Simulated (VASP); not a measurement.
Wanted: the native input for a VASP 6.6.1 run.

- Task: single point
- Functional: PBE
- Potentials or basis: VASP PAW PBE potentials, release 64 (Si, O)
- Cutoff: 520 eV
- k mesh: 8 × 8 × 8
- Occupations: gaussian, width 0.05 eV
- Spin: no spin polarisation
- Dipole correction: no
- Further INCAR settings: ALGO = Normal; EDIFF = 1e-07; NBANDS = 25

The structure of SiO2 lies in POSCAR:

```
SiO2
1.0
   -2.3029005827      2.3029005827      4.3945748410
    2.3029005827     -2.3029005827      4.3945748410
    2.3029005827      2.3029005827     -4.3945748410
Si O
2 4
Direct
    0.0000000000      0.0000000000      0.0000000000
    0.7500000000      0.2500000000      0.5000000000
    0.9670112748      0.6250000000      0.8420112748
    0.3750000000      0.2170112748      0.3420112748
    0.7829887252      0.1250000000      0.1579887252
    0.8750000000      0.0329887252      0.6579887252
```

This cell differs from its parent crystal: ratio of the length along z to the lengths across it x 1.3, volume and fractional coordinates fixed.

The input as run:

INCAR

```
SYSTEM = SiO2
PREC     = Accurate       ! precision mode
ENCUT    = 520            ! plane-wave cutoff, eV
EDIFF    = 1E-7           ! SCF threshold, eV
ISMEAR   = 0              ! smearing method
SIGMA    = 0.05           ! smearing width, eV
LREAL    = .False.        ! projectors in reciprocal space
LASPH    = .True.         ! aspherical terms in the spheres
NELM     = 100            ! most SCF steps
ALGO     = Normal         ! electronic algorithm
ISIF     = 2              ! what is computed and relaxed
LWAVE    = .False.        ! write WAVECAR
LCHARG   = .False.        ! write CHGCAR
GGA      = PE             ! functional
NBANDS   = 25             ! bands
```

KPOINTS

```
regular mesh
0
Gamma
  8 8 8
  0 0 0
```

Potentials or basis: VASP PAW PBE potentials, release 64 (Si, O).

Launch:

```console
$ cat potpaw_PBE.64/Si/POTCAR potpaw_PBE.64/O/POTCAR > POTCAR
$ mpirun -np 1 vasp_std > vasp.out
```

It gave:

- Pressure: -4.5 GPa
- Largest force: 0.260 eV/Å
- Band gap on the k mesh: 4.55 eV

Caveat: the stress differs along the axes, from -20 to 3 GPa.

Run time: 2.1 min on 1 thread of Intel(R) Xeon(R) Platinum 8488C (Sapphire Rapids), on a shared host, peak memory 0.3 GiB.
